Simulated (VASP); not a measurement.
# Ba2S (CdCl2 type) (R-3m) in VASP: single point with PBEsol

Aim: the single point of Ba2S (CdCl2 type) with PBEsol.

Everything below comes from runs of VASP 6.6.1. Logs are shortened: lines on timing, memory, paths and dates and some standing lists are left out, and cuts for length are marked.

## (1) The cell of the first run

The structure is trigonal, space group R-3m (No. 166). Conventional cell: a = 4.372 Å, b = 4.372 Å, c = 23.054 Å, α = 90.00°, β = 90.00°, γ = 120.00°. S (site symmetry -3m) has 6 Ba at 3.09 Å within 4.1 Å. Ba (site symmetry 3m) has 3 S at 3.09 Å within 4.1 Å.

## (2) Single point, PBEsol

Contents of POSCAR:

```
Ba2S
1.0
    2.1860923670     -1.2621410166      7.6846894540
    0.0000000000      2.5242820332      7.6846894540
   -2.1860923670     -1.2621410166      7.6846894540
S Ba
1 2
Direct
    0.0000000000      0.0000000000      0.0000000000
    0.2557886250      0.2557886250      0.2557886250
    0.7442113750      0.7442113750      0.7442113750
```

Contents of INCAR.step1:

```
SYSTEM = Ba2S
  PREC = Accurate
  ENCUT = 520
  EDIFF = 1E-6
  ISMEAR = -1
  SIGMA = 0.05
  LREAL = .FALSE.
  LASPH = .TRUE.
  NELM = 80
  ALGO = Normal
  ISIF = 2
  LWAVE = .FALSE.
  LCHARG = .TRUE.
  GGA = PS
  NBANDS = 20
```

Contents of KPOINTS.step1:

```
Automatic mesh
0
G
  9 9 9
  0 0 0
```

Contents of INCAR.step2:

```
SYSTEM = Ba2S
  PREC = Accurate
  ENCUT = 520
  EDIFF = 1E-6
  ISMEAR = -5
  SIGMA = 0.05
  LREAL = .FALSE.
  LASPH = .TRUE.
  NELM = 80
  ALGO = Normal
  ISIF = 2
  LWAVE = .FALSE.
  LCHARG = .FALSE.
  GGA = PS
  LORBIT = 11
  NBANDS = 20
  NEDOS = 2001
  ICHARG = 11
```

Contents of KPOINTS.step2:

```
Automatic mesh
0
G
  14 14 14
  0 0 0
```

Potentials or basis: VASP PAW PBE potentials, release 64 (S, Ba_sv).

Launch:

```console
$ cat potpaw_PBE.64/S/POTCAR potpaw_PBE.64/Ba_sv/POTCAR > POTCAR
$ cp INCAR.step1 INCAR
$ cp KPOINTS.step1 KPOINTS
$ mpirun -np 1 vasp_std > vasp.out
$ cp INCAR.step2 INCAR
$ cp KPOINTS.step2 KPOINTS
$ mpirun -np 1 vasp_std > vasp.out
```

OUTCAR:

```text
SYSTEM = Ba2S
   PREC = Accurate
   ENCUT = 520
   EDIFF = 1E-6
   ISMEAR = -5
   LREAL = .FALSE.
   LASPH = .TRUE.
   NELM = 80
   ISIF = 2
   GGA = PS
   LORBIT = 11
   ICHARG = 11

 ion  position               nearest neighbor table
   1  0.000  0.000  0.000-   3 3.09   3 3.09   2 3.09   2 3.09   2 3.09   3 3.09
   2  0.256  0.256  0.256-   1 3.09   1 3.09   1 3.09   3 4.38   3 4.38   3 4.38
   3  0.744  0.744  0.744-   1 3.09   1 3.09   1 3.09   2 4.38   2 4.38   2 4.38

  LATTYP: Found a trigonal (rhomboedric) cell.
 ALAT       =     8.0886619281
 COS(alpha) =     0.8539123028

  Lattice vectors:

 A1 = (   2.1860923670,  -1.2621410166,   7.6846894540)
 A2 = (   0.0000000000,   2.5242820332,   7.6846894540)
 A3 = (  -2.1860923670,  -1.2621410166,   7.6846894540)

Analysis of symmetry for initial positions (statically):
=====================================================================
 Subroutine PRICEL returns:
 Original cell was already a primitive cell.

 Routine SETGRP: Setting up the symmetry group for a
 trigonal (rhombohedral) supercell.

 Subroutine GETGRP returns: Found 12 space group operations
 (whereof 12 operations were pure point group operations)
 out of a pool of 12 trial point group operations.

The static configuration has the point symmetry D_3d.

Analysis of symmetry for dynamics (positions and initial velocities):
=====================================================================
 Subroutine PRICEL returns:
 Original cell was already a primitive cell.

 Routine SETGRP: Setting up the symmetry group for a
 trigonal (rhombohedral) supercell.

 Subroutine GETGRP returns: Found 12 space group operations
 (whereof 12 operations were pure point group operations)
 out of a pool of 12 trial point group operations.

The dynamic configuration has the point symmetry D_3d.

 Subroutine INISYM returns: Found 12 space group operations
 (whereof 12 operations are pure point group operations),
 and found     1 'primitive' translations

----------------------------------------------------------------------------------------

                                     Primitive cell

  volume of cell :     127.2196

  direct lattice vectors                    reciprocal lattice vectors
     2.186092367 -1.262141017  7.684689454     0.228718607 -0.132050749  0.043376292
     0.000000000  2.524282033  7.684689454     0.000000000  0.264101498  0.043376292
    -2.186092367 -1.262141017  7.684689454    -0.228718607 -0.132050749  0.043376292

  length of vectors
     8.088661928  8.088661928  8.088661928     0.267639877  0.267639877  0.267639877

  position of ions in fractional coordinates (direct lattice)
     0.000000000  0.000000000  0.000000000
     0.255788625  0.255788625  0.255788625
     0.744211375  0.744211375  0.744211375

  ion indices of the primitive-cell ions
   primitive index   ion index
                 1           1
                 2           2
                 3           3

----------------------------------------------------------------------------------------

 KPOINTS: Automatic mesh

Automatic generation of k-mesh.
 Grid dimensions read from file:
 generate k-points for:   14   14   14

 Generating k-lattice:

  Cartesian coordinates                     Fractional coordinates (reciprocal lattice)
     0.016337043 -0.009432196  0.003098307     0.071428571  0.000000000  0.000000000
     0.000000000  0.018864393  0.003098307     0.000000000  0.071428571  0.000000000
    -0.016337043 -0.009432196  0.003098307     0.000000000  0.000000000  0.071428571

  Length of vectors
     0.019117134  0.019117134  0.019117134

  Shift w.r.t. Gamma in fractional coordinates (k-lattice)
     0.000000000  0.000000000  0.000000000

 TETIRR: Found   1372 inequivalent tetrahedra from    16464

 Subroutine IBZKPT returns following result:
 ===========================================

 Found    288 irreducible k-points:

 Following reciprocal coordinates:
            Coordinates               Weight
  0.000000  0.000000  0.000000      1.000000
  0.071429  0.000000 -0.000000      6.000000
  0.142857 -0.000000 -0.000000      6.000000
  0.214286 -0.000000 -0.000000      6.000000
  0.285714  0.000000 -0.000000      6.000000
  0.357143 -0.000000  0.000000      6.000000
[... 16 lines left out ...]
  0.214286  0.142857 -0.000000     12.000000
  0.285714  0.142857  0.000000     12.000000
 [... further k-points ...]
   k-points           NKPTS =    288   k-points in BZ     NKDIM =    288   number of bands    NBANDS=     20
   number of dos      NEDOS =   2001   number of ions     NIONS =      3
   total plane-waves  NPLWV = 216000
   dimension x,y,z NGX =    60 NGY =   60 NGZ =   60
   dimension x,y,z NGXF=   120 NGYF=  120 NGZF=  120
   ions per type =               1   2
   NGX,Y,Z   is equivalent  to a cutoff of  12.33, 12.33, 12.33 a.u.
   NGXF,Y,Z  is equivalent  to a cutoff of  24.66, 24.66, 24.66 a.u.
 SYSTEM =  Ba2S
   PREC   = accura    normal or accurate (medium, high low for compatibility)
   ISTART =      0    job   : 0-new  1-cont  2-samecut
   ICHARG =     11    charge: 1-file 2-atom 10-const
   ISPIN  =      1    spin polarized calculation?
   LNONCOLLINEAR =      F non collinear calculations
   LSORBIT =      F    spin-orbit coupling
   LASPH  =      T    aspherical Exc in radial PAW
   ENCUT  =  520.0 eV  38.22 Ry    6.18 a.u.  15.04 15.04 15.04*2*pi/ulx,y,z
   NELM   =     80;   NELMIN=  2; NELMDL=  0     # of ELM steps
   EDIFF  = 0.1E-05   stopping-criterion for ELM
   LREAL  =      F    real-space projection
   EDIFFG = 0.1E-04   stopping-criterion for IOM
   NSW    =      0    number of steps for IOM
   IBRION =     -1    ionic relax: 0-MD 1-quasi-New 2-CG
   NFREE  =      0    steps in history (QN), initial steepest desc. (CG)
   ISIF   =      2    stress and relaxation
   ISYM   =      2    0-nonsym 1-usesym 2-fastsym
   POTIM  = 0.5000    time-step for ionic-motion
   TEBEG  =    0.0;   TEEND  =   0.0 temperature during run
   PSTRESS=    0.0 pullay stress
   NELECT =      26.0000    total number of electrons
   NUPDOWN=      -1.0000    fix difference up-down
   EMIN   =  10.00;   EMAX   =-10.00  energy-range for DOS
   EFERMI =   0.00;   METHOD = LEGACY
   ISMEAR =    -5;   SIGMA  =   0.05  broadening in eV -4-tet -1-fermi 0-gaus
   EFERMI_NEDOS =   21; number of points for ismear=-14 and -15
   IALGO  =     38    algorithm
   IMIX   =      4    mixing-type and parameters
     AMIX     =   0.40;   BMIX     =  1.00
     AMIX_MAG =   1.60;   BMIX_MAG =  1.00
  volume/ion in A,a.u.               =      42.41       286.17
  Fermi-wavevector in a.u.,A,eV,Ry     =   0.964305  1.822273 12.651854  0.929885
  Thomas-Fermi vector in A             =   2.093925
   LORBIT       =     11    0 simple, 1 ext, 2 COOP (PROOUT), +10 PAW based schemes
   GGA     = PS    functional components
   LHFCALC =     F    Hartree Fock is set to
   AEXX    =    0.0000 exact exchange contribution
   IVDW    =     0    specifies the selected vdW correction
   LEPSILON=     F    determine dielectric tensor
   LRPA    =     F    only Hartree local field effects (RPA)
 non-spin polarized calculation
 Fermi weights with tetrahedron method with Bloechl corrections
  energy-cutoff  :      520.00
  volume of cell :      127.22
 maximum number of plane-waves:      3454

 number of electron      25.9999999 magnetization

 Free energy of the ion-electron system (eV)
  ---------------------------------------------------
  ext. energy  EPLUGINS =         0.00000000
  ---------------------------------------------------
  free energy    TOTEN  =       -12.60625679 eV

  energy without entropy =      -12.60625679  energy(sigma->0) =      -12.60625679

 E-fermi :   2.8438     XC(G=0):  -8.1681

 val. band max:        2.8378093051   @ k =   0.5000   0.2857   0.0000
 cond. band min:       2.8127977330   @ k =   0.5000   0.3571   0.0714
 fundamental gap:     -0.0250115721
 Fermi energy:         2.8438398889

 k-point     1 :       0.0000    0.0000    0.0000
  band No.  band energies     occupation
      1     -25.8511      2.00000
      2     -25.8082      2.00000
      3     -11.9595      2.00000
      4     -10.8775      2.00000
      5     -10.8775      2.00000
      6     -10.8576      2.00000
[... 12 lines left out ...]
     19       5.4725      0.00000
     20       5.5988      0.00000

 k-point     2 :       0.0714    0.0000   -0.0000
  band No.  band energies     occupation
      1     -25.8485      2.00000
      2     -25.8067      2.00000
      3     -11.9505      2.00000
      4     -10.9091      2.00000
      5     -10.8860      2.00000
      6     -10.8756      2.00000
[... 12 lines left out ...]
     19       5.4254      0.00000
     20       5.5830      0.00000

 k-point     3 :       0.1429   -0.0000   -0.0000
  band No.  band energies     occupation
      1     -25.8412      2.00000
      2     -25.8026      2.00000
      3     -11.9285      2.00000
      4     -10.9999      2.00000
      5     -10.9508      2.00000
      6     -10.9085      2.00000
[... 12 lines left out ...]
     19       5.4400      0.00000
     20       5.7227      0.00000

 k-point     4 :       0.2143   -0.0000   -0.0000
  band No.  band energies     occupation
      1     -25.8304      2.00000
      2     -25.7968      2.00000
      3     -11.9084      2.00000
      4     -11.1115      2.00000
      5     -11.0404      2.00000
      6     -10.9392      2.00000
[... 429 lines left out ...]
 k-point    23 :       0.2143    0.1429   -0.0000
  band No.  band energies     occupation
      1     -25.8341      2.00000
      2     -25.7994      2.00000
      3     -11.9110      2.00000
      4     -11.0703      2.00000
      5     -11.0176      2.00000
      6     -10.9255      2.00000
[... 12 lines left out ...]
     19       5.4131      0.00000
     20       5.8287      0.00000

 k-point    24 :       0.2857    0.1429    0.0000
  band No.  band energies     occupation
      1     -25.8241      2.00000
      2     -25.7944      2.00000
      3     -11.9010      2.00000
      4     -11.1312      2.00000
      5     -11.0991      2.00000
      6     -10.9484      2.00000
[... 12 lines left out ...]
     19       5.7973      0.00000
     20       6.0445      0.00000

 [... further k-points ...]

------------------------ aborting loop because EDIFF is reached ----------------------------------------

  FORCE on cell =-STRESS in cart. coord.  units (eV):
  Direction    XX          YY          ZZ          XY          YZ          ZX
  --------------------------------------------------------------------------------------
  -------------------------------------------------------------------------------------
  Total        0.3338264      0.3338264      0.3718170      0.0000000      0.0000000      0.0000000
  in kB        4.2041415      4.2041415      4.6825869      0.0000000      0.0000000      0.0000000
  external PRESSURE =       4.3636233 kB  Pullay stress =       0.0000000 kB

 VOLUME and BASIS-vectors are now :
 -----------------------------------------------------------------------------
  energy-cutoff  :      520.00
  volume of cell :      127.22
      direct lattice vectors                 reciprocal lattice vectors
     2.186092367 -1.262141017  7.684689454     0.228718607 -0.132050749  0.043376292
     0.000000000  2.524282033  7.684689454     0.000000000  0.264101498  0.043376292
    -2.186092367 -1.262141017  7.684689454    -0.228718607 -0.132050749  0.043376292

 POSITION                                       TOTAL-FORCE (eV/Angst)
 -----------------------------------------------------------------------------------
      0.00000      0.00000      0.00000         0.000000     -0.000000      0.000000
      0.00000      0.00000      5.89697         0.000000      0.000000     -0.088478
      0.00000      0.00000     17.15710         0.000000      0.000000      0.088478
 -----------------------------------------------------------------------------------
    total drift:                                0.000000     -0.000000      0.000000

  FREE ENERGIE OF THE ION-ELECTRON SYSTEM (eV)
  ---------------------------------------------------
  free  energy   TOTEN  =       -12.6062567947 eV

  energy  without entropy=      -12.6062567947  energy(sigma->0) =      -12.60625679

 total charge

# of ion       s       p       d       tot
------------------------------------------
    1        1.322   2.396   0.000   3.718
    2        2.025   5.573   0.330   7.928
    3        2.025   5.573   0.330   7.928
--------------------------------------------------
tot          5.373  13.541   0.660  19.574
```

Run time: 13 min. Hardware: 1 thread of Intel Xeon 6975P-C (Granite Rapids), shared host; peak memory 0.95 GiB.

What came out:

```
Valence electrons inside the program's atomic spheres : S 3.72; Ba 7.93
```

Levels at points of the mesh, in eV from the Fermi level:
| k point | band 11 | band 12 | band 13 | band 14 | band 15 | band 16 |
| --- | --- | --- | --- | --- | --- | --- |
| (0.00, 0.00, 0.00) | -3.43 | -3.43 | -1.67 | 1.04 | 1.27 | 1.47 |
| (0.50, 0.00, 0.00) | -3.60 | -3.41 | -0.44 | 0.21 | 0.83 | 1.41 |
| (0.50, 0.50, 0.00) | -3.57 | -3.43 | -0.55 | 0.08 | 0.77 | 1.97 |
| (0.50, 0.50, 0.50) | -3.42 | -3.42 | -0.78 | -0.22 | 1.53 | 1.53 |

Caveat: the PAW data sets were made with another functional, which shifts forces and pressure a little; spin-orbit coupling is left out, which moves the levels of the heavy elements.
